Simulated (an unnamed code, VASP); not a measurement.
# BaTiO3: VASP beside the unnamed code

```xyz
5
Lattice="2.8399 1.6396 2.3317 -2.8399 1.6396 2.3317 0.0000 -3.2792 2.3317" Properties=species:S:1:pos:R:3 pbc="T T T"
Ba    0.0000    0.0000    0.0090
Ti    0.0000    0.0000    3.6008
O    -1.3928    0.8041    4.5586
O     0.0000   -1.6082    4.5586
O     1.3928    0.8041    4.5586
```

Alike in both runs: functional r2SCAN; k mesh 6 × 6 × 6; occupations gaussian, width 0.02 eV; no spin polarisation.

The unnamed code relaxed the structure, and its values are those at the end. VASP's run is a single point on that final structure, the one shown.

|  | VASP | unnamed code |
| --- | --- | --- |
| version | VASP 6.6.1 | unnamed code |
| potentials or method | VASP PAW PBE potentials, release 64 (Ba_sv, Ti_sv, O) | scalar-relativistic, plane waves, PAW |
| plane-wave cutoff (eV) | 520 | 500 |
| valence electrons in the cell | 40 | 40 |

|  | VASP | unnamed code | unnamed code less VASP |
| --- | --- | --- | --- |
| gap on the k mesh at the Fermi level (eV) | 2.85 | 2.87 | +0.019 |
| least direct gap on the mesh (eV) | 3.31 | 3.29 | -0.019 |
| pressure (GPa) | 1.9 | 0.0 | -1.94 |
| rms of the force components (eV/Å) | 0.065 | 0.001 | -0.0640 |

VASP's potentials were made for PBE, not for r2SCAN.

Neither program's run includes spin-orbit coupling.

Cost of the runs:

|  | VASP | unnamed code |
| --- | --- | --- |
| wall time | not given | 59 s |
| run on | 1 core | 1 thread |
| processor | Intel Xeon 8259CL | virtual AMD Turin (Zen 5) |
| launch command | `mpirun -np 1 vasp_std > vasp.out` | `dft run input.yaml --threads 1 --pin off --max-ram 2560MiB --backend cpu --events-out ev --progress --plain --runs-dir out` |

Each time is that of a single run on a host shared with other jobs, which can slow it. The unnamed code's time covers its whole relaxation, of 7 steps. The unnamed code was a development build.
